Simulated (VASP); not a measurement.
Wanted: the native input for a VASP 6.6.1 run.

```
Task                   : single point
Functional             : PBEsol
Potentials or basis    : VASP PAW PBE potentials, release 64 (Ti_sv)
Cutoff                 : 550 eV
k mesh                 : 12 × 12 × 14
Occupations            : gaussian, width 0.15 eV
Spin                   : no spin polarisation
Dipole correction      : no
Second try             : not_converged
Further INCAR settings : ALGO = All; EDIFF = 1e-06; NBANDS = 25
```

The structure of Ti lies in POSCAR:

```
Ti
1.0
    4.5149169756      0.0000000000      0.0000000000
   -2.2574584878      3.9100327969      0.0000000000
    0.0000000000      0.0000000000      2.5297000000
Ti
3
Direct
    0.0000000000      0.0000000000      0.0000000000
    0.3333333333      0.6666666667      0.5000000000
    0.6666666667      0.3333333333      0.5000000000
```

This isn't the form of Ti at room conditions, which is hcp.

The input as run:

INCAR

```
  PREC = Accurate
  ENCUT = 550
  EDIFF = 1E-6
  ISMEAR = 0
  SIGMA = 0.15
  LREAL = F
  LASPH = T
  NELM = 300
  ALGO = All
  ISIF = 2
  LWAVE = F
  LCHARG = F
  GGA = PS
  NBANDS = 25
  GGA_COMPAT = F
  ISEARCH = 1
  KPAR = 4
```

KPOINTS

```
Automatic mesh
0
Gamma
  12 12 14
```

Potentials or basis: VASP PAW PBE potentials, release 64 (Ti_sv).

The run is started by

```bash
$ cat potpaw_PBE.64/Ti_sv/POTCAR > POTCAR
$ mpirun -np 4 vasp_std > vasp.out
```

Results of the run:

* Pressure: 14.8 GPa
* Band gap on the k mesh: zero (bands 18 and 19 overlap by 0.56 eV)

Caveat: the stress differs along the axes, from 9 to 26 GPa; the PAW data sets were made with another functional, which shifts forces and pressure a little.

Run time: 34 s on 4 MPI ranks on Intel(R) Xeon(R) 6975P-C (Granite Rapids), on a shared host, peak memory 0.41 GiB a rank.
